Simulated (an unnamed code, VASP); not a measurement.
**Hf27H2SO54: VASP beside the unnamed code**

```xyz
84
Lattice="10.7763 0.0000 0.0000 5.3882 9.3326 0.0000 0.0000 0.0000 22.8323" Properties=species:S:1:pos:R:3 pbc="T T T"
Hf    1.7961    1.0370    3.2332
Hf    5.3882    1.0370    3.2332
Hf    8.9803    1.0370    3.2332
Hf    3.5921    4.1478    3.2332
Hf    7.1842    4.1478    3.2332
Hf   10.7763    4.1478    3.2332
Hf    5.3882    7.2587    3.2332
Hf    8.9803    7.2587    3.2332
Hf   12.5724    7.2587    3.2332
Hf   10.7728    2.0829    6.0994
Hf    3.5944    2.0820    6.0991
Hf    7.1836    2.0789    6.0961
Hf   12.5752    5.1444    6.1150
Hf    5.4456    5.1967    6.1621
Hf    8.9246    5.1957    6.1505
Hf   14.3769    8.2914    6.1223
Hf    7.1842    8.2855    6.0977
Hf   10.7673    8.2916    6.1209
Hf   -0.0448    0.0228    9.0097
Hf    3.6339    0.0256    9.0104
Hf    7.1823    0.0578    8.9431
Hf    1.7955    3.1004    8.9900
Hf    5.3515    3.0752    9.0156
Hf    9.0161    3.0721    9.0212
Hf    3.5466    6.2338    9.0553
Hf    7.1870    6.4372    9.2003
Hf   10.8068    6.2274    9.0424
O     1.7960    1.0635    9.7734
O     5.3699    0.9933    9.7838
O     8.9973    0.9967    9.7891
O     3.5904    4.1697    9.7620
O     7.1764    3.4143   10.2495
O    10.7766    4.1648    9.7755
O     5.2304    7.3440    9.7359
O     9.1372    7.3562    9.7379
O    12.5724    7.1635    9.8427
O    10.7763    2.0739    3.9665
O     3.5921    2.0739    3.9665
O     7.1842    2.0739    3.9665
O    12.5724    5.1848    3.9665
O     5.3882    5.1848    3.9665
O     8.9803    5.1848    3.9665
O    14.3684    8.2956    3.9665
O     7.1842    8.2956    3.9665
O    10.7763    8.2956    3.9665
O     0.0066   -0.0115    6.8843
O     3.5851   -0.0136    6.8858
O     7.1841    0.0519    6.7729
O     1.7952    3.0741    6.8713
O     5.3602    3.1304    6.8451
O     9.0069    3.1378    6.8495
O     3.7224    6.1653    6.9511
O     7.1897    6.2745    6.7379
O    10.6398    6.1665    6.9436
O     1.7958    1.0390    5.3687
O     5.3612    1.0377    5.3769
O     9.0065    1.0398    5.3779
O     3.5630    4.1527    5.3777
O     7.1836    4.1282    5.3745
O    10.8057    4.1518    5.3755
O     5.3591    7.2819    5.3589
O     9.0090    7.2850    5.3536
O    12.5727    7.2033    5.4580
O    10.7556    2.0869    8.2814
O     3.6091    2.0874    8.2799
O     7.1854    2.0852    8.2283
O    12.5647    5.1858    8.2282
O     5.6905    5.0905    8.4429
O     8.6962    5.1001    8.4625
O    14.2557    8.3118    8.2287
O     7.1812    8.2911    8.3326
O    10.8926    8.3054    8.2261
O     0.0000    0.0000    2.5000
O     3.5921    0.0000    2.5000
O     7.1842    0.0000    2.5000
O     1.7961    3.1109    2.5000
O     5.3882    3.1109    2.5000
O     8.9803    3.1109    2.5000
O     3.5921    6.2217    2.5000
O     7.1842    6.2217    2.5000
O    10.7763    6.2217    2.5000
S     7.0736    6.1035   11.7299
H     8.3982    5.9260   11.9458
H     7.1368    4.1051   10.9656
```

Alike in both runs: task single point; functional PBE; dispersion D3(BJ); k mesh 1 × 1 × 1; occupations gaussian, width 0.03 eV; no spin polarisation.

|  | VASP | unnamed code |
| --- | --- | --- |
| version | VASP 6.6.1 | unnamed code |
| potentials or method | VASP PAW PBE potentials, release 64 (Hf_pv, O, S, H) | scalar-relativistic, plane waves, PAW |
| plane-wave cutoff (eV) | 520 | 550 |
| valence electrons in the cell | 602 | 1034 |

```csv
,VASP,unnamed code,unnamed code less VASP
rms of the force components (eV/Å),0.171,0.158,-0.0136
```

Atom by atom the forces differ by 0.051 eV/Å (rms over components). VASP's potentials hold 602 valence electrons a cell and the unnamed code's 1034, so a difference there can come from the potentials and not from the codes.

The k mesh is coarse, so the values compare programs but aren't converged. Spin-orbit coupling is off throughout.

Run times:

|  | VASP | unnamed code |
| --- | --- | --- |
| wall time | not given | 29 s |
| run on | 1 core | 8 threads |
| processor | AMD EPYC 9R45 (Zen 5) | AMD EPYC 7R43 (Zen 3) |
| launch command | `mpirun -np 1 vasp_gam > vasp.out` | `dft run input.yaml --threads 8 --pin off --max-ram 15360MiB --backend cpu --events-out ev --progress --plain --runs-dir out` |

Each time is that of a single run on a shared host, so it is rough. A run may also have computed things that aren't shown. The unnamed code was a development build.
